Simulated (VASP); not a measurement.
Input of a VASP 6.6.1 run:

The input INCAR:

```
PREC = Accurate
ENCUT = 520
EDIFF = 1E-6
ISMEAR = 0
SIGMA = 0.05
LREAL = F
LASPH = T
NELM = 100
ALGO = Normal
ISIF = 2
LWAVE = F
LCHARG = F
GGA = PE
NBANDS = 11
```

Contents of KPOINTS:

```
regular mesh
0
Gamma
  6 6 6
```

POSCAR

```
Ca
1.0
   -2.1985937132      2.1985937132      2.1985937132
    2.1985937132     -2.1985937132      2.1985937132
    2.1985937132      2.1985937132     -2.1985937132
Ca
1
Direct
    0.0000000000      0.0000000000      0.0000000000
```

Potentials or basis: VASP PAW PBE potentials, release 64 (Ca_sv).

Run with:

```sh
$ cat potpaw_PBE.64/Ca_sv/POTCAR > POTCAR
$ mpirun -np 1 vasp_std > vasp.out
```

(1) Estimate the band gap on the k mesh.

(2) Predict the pressure.

Answers

(1) zero (bands 5 and 6 overlap by 0.21 eV).

(2) 0.0 GPa.

Run time: the PBE single point behind this needed 5.6 s (wall time) on one MPI rank of Intel Xeon 6975P-C (Granite Rapids). The host was shared with other jobs.
